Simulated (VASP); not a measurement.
# Si (Fd-3m) in VASP: notebook, part 2 of 2

VASP 6.6.1. The steps go on from the part before.

**4. Elastic constants, PBEsol**

This run uses another cell than the first one, of 19.65 Å³/atom.

INCAR

```
SYSTEM = Si
PREC = Accurate ; ENCUT = 600
EDIFF = 1E-8 ; ISMEAR = 0
SIGMA = 0.01 ; LREAL = .False.
LASPH = .True. ; NELM = 60
ALGO = Normal ; ISIF = 3
LWAVE = .False. ; LCHARG = .False.
GGA = PS ; NBANDS = 11
IBRION = 6 ; NFREE = 2
POTIM = 0.015 ; NSW = 1
```

KPOINTS

```
Automatic mesh
0
Gamma
  8 8 8
  0 0 0
```

POSCAR

```
Si
1.0
    0.0000000000      2.6984310869      2.6984310869
    2.6984310869      0.0000000000      2.6984310869
    2.6984310869      2.6984310869      0.0000000000
Si
2
Direct
    0.2500000000      0.2500000000      0.2500000000
    0.0000000000      0.0000000000      0.0000000000
```

Potentials or basis: VASP PAW PBE potentials, release 64 (Si).

Command:

```bash
cat potpaw_PBE.64/Si/POTCAR > POTCAR
mpirun -np 1 vasp_std > vasp.out
```

OUTCAR:

```text
SYSTEM = Si
   PREC = Accurate
   ENCUT = 600
   EDIFF = 1E-8
   ISMEAR = 0
   LREAL = .False.
   LASPH = .True.
   NELM = 60
   ISIF = 3
   GGA = PS
   IBRION = 6
   NFREE = 2
   POTIM = 0.015
   NSW = 1

 ion  position               nearest neighbor table
   1  0.250  0.250  0.250-   2 2.34   2 2.34   2 2.34   2 2.34
   2  0.000  0.000  0.000-   1 2.34   1 2.34   1 2.34   1 2.34

  LATTYP: Found a face centered cubic cell.
 ALAT       =     5.3968621738

  Lattice vectors:

 A1 = (   0.0000000000,   2.6984310869,   2.6984310869)
 A2 = (   2.6984310869,   0.0000000000,   2.6984310869)
 A3 = (   2.6984310869,   2.6984310869,   0.0000000000)

Analysis of symmetry for initial positions (statically):
=====================================================================
 Subroutine PRICEL returns:
 Original cell was already a primitive cell.

 Routine SETGRP: Setting up the symmetry group for a
 face centered cubic supercell.

 Subroutine GETGRP returns: Found 48 space group operations
 (whereof 24 operations were pure point group operations)
 out of a pool of 48 trial point group operations.

The static configuration has the point symmetry T_d .
 The point group associated with its full space group is O_h .
[... 705 lines left out ...]
  -------------------------------------------------------------------------------------
  Total        0.5210774      0.5251006      0.5251006      0.0000000      0.1615890      0.0000000
  in kB       21.2446113     21.4086396     21.4086396      0.0000000      6.5880709      0.0000000
  external PRESSURE =      21.3539635 kB  Pullay stress =       0.0000000 kB
[... 17 lines left out ...]
  FREE ENERGIE OF THE ION-ELECTRON SYSTEM (eV)
  ---------------------------------------------------
  free  energy   TOTEN  =       -11.4819171061 eV

  energy  without entropy=      -11.4819171061  energy(sigma->0) =      -11.48191711

 INTERNAL STRAIN TENSORS FROM STRAINED CELLS
 ============================================

 INTERNAL STRAIN TENSOR FOR ION    1 for displacements in x,y,z  (eV/Angst):
          X           Y           Z          XY          YZ          ZX
  --------------------------------------------------------------------------------
  x     0.00000    -0.00000    -0.00000     0.00000   -10.77493     0.00000
  y    -0.00000     0.00000    -0.00000     0.00000     0.00000   -10.77497
  z    -0.00000    -0.00000    -0.00000   -10.77489     0.00000    -0.00000

 INTERNAL STRAIN TENSORS FROM DISPLACED ATOMS
 ============================================

 INTERNAL STRAIN TENSOR FOR ION    1 for displacements in x,y,z  (eV/Angst):
          X           Y           Z          XY          YZ          ZX
  --------------------------------------------------------------------------------
  x    -0.00000     0.00000     0.00000     0.00000   -10.77261     0.00000
  y     0.00000     0.00000     0.00000     0.00000     0.00000   -10.77261
  z     0.00000     0.00000    -0.00000   -10.77261     0.00000     0.00000

 INTERNAL STRAIN TENSOR FOR ION    2 for displacements in x,y,z  (eV/Angst):
          X           Y           Z          XY          YZ          ZX
  --------------------------------------------------------------------------------
  x     0.00000     0.00000     0.00000     0.00000    10.77261     0.00000
  y     0.00000    -0.00000     0.00000     0.00000     0.00000    10.77261
  z     0.00000     0.00000     0.00000    10.77261     0.00000     0.00000

 Eigenvectors and eigenvalues of the dynamical matrix
 ----------------------------------------------------

   1 f  =   15.575211 THz    97.861937 2PiTHz  519.533114 cm-1    64.413868 meV
             X         Y         Z           dx          dy          dz
      1.349216  1.349216  1.349216     0.000000   -0.707107    0.000000
      0.000000  0.000000  0.000000     0.000000    0.707107    0.000000
[... 21 lines left out ...]
   6 f  =    0.000000 THz     0.000000 2PiTHz    0.000000 cm-1     0.000000 meV
             X         Y         Z           dx          dy          dz
      1.349216  1.349216  1.349216     0.000000    0.000000    0.707107
      0.000000  0.000000  0.000000     0.000000    0.000000    0.707107

--------------------------------------------------------------------------------------------------------

 ELASTIC MODULI CONTR FROM IONIC RELAXATION (kBar)
 Direction    XX          YY          ZZ          XY          YZ          ZX
 --------------------------------------------------------------------------------
 XX          -0.0000      0.0000      0.0000      0.0000     -0.0000      0.0000
 YY           0.0000     -0.0000      0.0000      0.0000      0.0000      0.0000
 ZZ           0.0000      0.0000     -0.0000     -0.0000      0.0000      0.0000
 XY           0.0000      0.0000     -0.0000   -339.4517      0.0000      0.0000
 YZ          -0.0000      0.0000      0.0000      0.0000   -339.4517      0.0000
 ZX           0.0000      0.0000      0.0000      0.0000      0.0000   -339.4517
 --------------------------------------------------------------------------------

 TOTAL ELASTIC MODULI (kBar)
 Direction    XX          YY          ZZ          XY          YZ          ZX
 --------------------------------------------------------------------------------
 XX        1632.2358    693.4300    693.4300      0.0000      0.0000      0.0000
 YY         693.4300   1632.2358    693.4300      0.0000      0.0000     -0.0000
 ZZ         693.4300    693.4300   1632.2358     -0.0000     -0.0000     -0.0000
 XY           0.0000      0.0000     -0.0000    752.2147      0.0000     -0.0000
 YZ           0.0000      0.0000     -0.0000      0.0000    752.2147     -0.0000
 ZX           0.0000     -0.0000     -0.0000     -0.0000     -0.0000    752.2147
 --------------------------------------------------------------------------------
```

OSZICAR:

```text
N       E                     dE             d eps       ncg     rms          rms(c)
DAV:   1     0.657205073164E+01    0.65721E+01   -0.35062E+03   638   0.644E+02
[... 160 lines left out ...]
DAV:   2    -0.114819978777E+02   -0.51822E-03   -0.63059E-03  2611   0.489E-01    0.783E-02
DAV:   3    -0.114819193668E+02    0.78511E-04   -0.16707E-04  2419   0.744E-02    0.105E-02
DAV:   4    -0.114819181628E+02    0.12041E-05   -0.18697E-05  2603   0.254E-02    0.430E-03
DAV:   5    -0.114819171373E+02    0.10255E-05   -0.23547E-06  2537   0.789E-03    0.111E-03
DAV:   6    -0.114819171159E+02    0.21471E-07   -0.51682E-07  2534   0.381E-03    0.570E-04
DAV:   7    -0.114819171058E+02    0.10097E-07   -0.45751E-08  2421   0.108E-03    0.145E-04
DAV:   8    -0.114819171061E+02   -0.30275E-09   -0.41066E-09  1384   0.389E-04
  15 F= -.11481917E+02 E0= -.11481917E+02  d E =-.774949E-55
```

stdout:

```text
POSCAR found type information on POSCAR Si
 POSCAR found :  1 types and       2 ions
 scaLAPACK will be used
 -----------------------------------------------------------------------------
|                                                                             |
|                                                                             |
|     You enforced a specific xc type in the INCAR file but a different       |
|     I HOPE YOU KNOW WHAT YOU ARE DOING!                                     |
|                                                                             |
 -----------------------------------------------------------------------------

 LDA part: xc-table for (Slater+PW92), standard interpolation
 POSCAR, INCAR and KPOINTS ok, starting setup
 FFT: planning ... GRIDC
 FFT: planning ... GRID_SOFT
 FFT: planning ... GRID
 WAVECAR not read
 entering main loop
 Found     1 degrees of freedom:
 Adding 6 more for cell shape distortion
 Finite differences POTIM= 0.01500 DOF=   7
 bond charge predicted
 Finite differences progress:
 bond charge predicted
 Finite differences progress:
 bond charge predicted
 Finite differences progress:
 bond charge predicted
 Finite differences progress:
 bond charge predicted
 Finite differences progress:
 bond charge predicted
 Finite differences progress:
 bond charge predicted
 Finite differences progress:
 bond charge predicted
 Finite differences progress:
 bond charge predicted
 Finite differences progress:
 bond charge predicted
 Finite differences progress:
 bond charge predicted
 Finite differences progress:
 bond charge predicted
 Finite differences progress:
 bond charge predicted
 Finite differences progress:
 bond charge predicted
 Finite differences progress:
```

Run time: 3 min. Hardware: 1 thread of Intel Xeon 6975P-C (Granite Rapids), shared host; peak memory 0.25 GiB.

What came out:

```
Elastic constants C11, C12, C44 : 165, 71, 75 GPa
Voigt bulk modulus              : 103 GPa
Highest phonon frequency at Γ   : 520 cm⁻¹
```

Phonon frequencies in cm⁻¹ (negative: imaginary):
```tsv
q point	frequencies
(0.000, 0.000, 0.000)	0 0 0 520 520 520
```

Elastic tensor in Voigt notation (GPa, in the Cartesian axes of the cell as first typed):
```
165  71  71   0   0   0
 71 165  71   0   0   0
 71  71 165   0   0   0
  0   0   0  75   0   0
  0   0   0   0  75   0
  0   0   0   0   0  75
```

Clamped-ion elastic tensor (GPa):
```
165  71  71   0   0   0
 71 165  71   0   0   0
 71  71 165   0   0   0
  0   0   0 109   0   0
  0   0   0   0 109   0
  0   0   0   0   0 109
```

Pressure term: the cell is under a pressure of 2.1 GPa, the mean of the first three numbers on the first "in kB" line of OUTCAR. That line isn't among those quoted here. By convention, VASP's IBRION = 6 tables give the curvature of the energy in logarithmic strain, while the moduli and stability follow from the slopes of stress against strain. In a stressed cell the two differ by the pressure in the nine constants of the upper-left block (C11, C12, …, C33). So 2.1 GPa was added to those nine, and the others, such as C44, are unchanged. That makes C11 165 GPa in place of 163, and the Voigt bulk modulus 103 GPa in place of 101. The table in the OUTCAR excerpt is as VASP printed it.

Caveat: the cell is under stress, which shifts elastic constants; the PAW data sets were made with another functional, which shifts forces and pressure a little.

**5. Elastic constants, PBEsol**

This run uses another cell than the first one, of 19.85 Å³/atom.

INCAR

```
ALGO = Normal
EDIFF = 1E-8
ENCUT = 600
GGA = PS
IBRION = 6
ISIF = 3
ISMEAR = 0
LASPH = True
LCHARG = True
LREAL = False
LWAVE = False
NELM = 100
NFREE = 2
NSW = 1
POTIM = 0.015
PREC = Accurate
SIGMA = 0.01
```

KPOINTS

```
k-points
0
Gamma
  8 8 8
```

POSCAR

```
Si
1.0
    0.0000000000      2.7074890652      2.7074890652
    2.7074890652      0.0000000000      2.7074890652
    2.7074890652      2.7074890652      0.0000000000
Si
2
Direct
    0.2500000000      0.2500000000      0.2500000000
    0.0000000000      0.0000000000      0.0000000000
```

Command:

```bash
cat potpaw_PBE.64/Si/POTCAR > POTCAR
mpirun -np 1 vasp_std > vasp.out
```

Wall time 1.9 min (1 thread of Intel Xeon 6975P-C (Granite Rapids), shared host); peak memory 0.24 GiB.

Results (log left out):

```yaml
Elastic_constants_C11_C12_C44: 161, 67, 75 GPa
Voigt_bulk_modulus: 99 GPa
Highest_phonon_frequency_at_Γ: 514 cm⁻¹
```

Phonon frequencies in cm⁻¹ (negative: imaginary):
```
              q point        frequencies
(0.000, 0.000, 0.000)  0 0 0 514 514 514
```

Elastic tensor in Voigt notation (GPa, in the Cartesian axes of the cell as first typed):
```
161  67  67   0   0   0
 67 161  67   0   0   0
 67  67 161   0   0   0
  0   0   0  75   0   0
  0   0   0   0  75   0
  0   0   0   0   0  75
```

Clamped-ion elastic tensor (GPa):
```
161  67  67   0   0   0
 67 161  67   0   0   0
 67  67 161   0   0   0
  0   0   0 106   0   0
  0   0   0   0 106   0
  0   0   0   0   0 106
```

Pressure term: here the cell is under a pressure of 1.1 GPa, so 1.1 GPa was added to the nine constants of the upper-left block (C11, C12, …, C33). That makes C11 161 GPa in place of 160, and the Voigt bulk modulus 99 GPa in place of 97.

Caveat: the cell is under stress, which shifts elastic constants; the PAW data sets were made with another functional, which shifts forces and pressure a little.
